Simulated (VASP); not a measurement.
Set up this calculation in VASP 6.6.1, as the native input.

```yaml
Task: single point
Functional: PBE
Potentials_or_basis: VASP PAW PBE potentials, release 64 (Tb_3, Ga_d, O), 4f in core
Cutoff: 600 eV
k_mesh: 10 × 10 × 4
Occupations: gaussian, width 0.1 eV
Spin: no spin polarisation
Dipole_correction: no
Mended: yes
Further_INCAR_settings: ALGO = Normal; EDIFF = 1e-06; NBANDS = 36
```

The structure of TbGa2O3 lies in POSCAR:

```
TbGa2O3
1.0
    3.2021690678      0.0000000000      0.0000000000
    0.0000000000      3.2021690678      0.0000000000
    0.0000000000      0.0000000000      8.3858698958
Tb Ga O
1 2 3
Direct
    0.5000000000      0.5000000000      0.5000000000
    0.0000000000      0.0000000000      0.1564338206
    0.0000000000      0.0000000000      0.8435661794
    0.5000000000      0.5000000000      0.2225031992
    0.5000000000      0.5000000000      0.7774968008
    0.0000000000      0.0000000000      0.5000000000
```

These files were run (other wordings do the same):

INCAR

```
SYSTEM = TbGa2O3
PREC = Accurate ; ENCUT = 600
EDIFF = 1E-6 ; ISMEAR = 0
SIGMA = 0.1 ; LREAL = .False.
LASPH = .True. ; NELM = 200
ALGO = Normal ; ISIF = 2
LWAVE = .False. ; LCHARG = .True.
GGA = PE ; LELF = .True.
LVHAR = .True. ; NBANDS = 36
GGA_COMPAT = .False. ; LMAXMIX = 6
```

KPOINTS

```
regular mesh
0
Gamma
  10 10 4
  0 0 0
```

Potentials or basis: VASP PAW PBE potentials, release 64 (Tb_3, Ga_d, O), 4f in core.

Run with:

```console
$ cat potpaw_PBE.64/Tb_3/POTCAR potpaw_PBE.64/Ga_d/POTCAR potpaw_PBE.64/O/POTCAR > POTCAR
$ mpirun -np 1 vasp_std > vasp.out
```

Results of the run:

```yaml
Pressure: 0.5 GPa
Largest_force: 0.027 eV/Å
Band_gap_on_the_k_mesh: zero (an odd number of electrons rules out a gap without spin polarisation)
```

Caveat: spin-orbit coupling is left out, which moves the levels of the heavy elements; the 4f electrons are frozen in the core, so they carry no moment and show no levels; an odd number of electrons without spin polarisation forces a metal; a magnetic or distorted state may lie lower; the run has no spin polarisation.

Run time: 120 s on 1 thread of Intel(R) Xeon(R) 6975P-C (Granite Rapids) (shared host), peak memory 0.37 GiB.
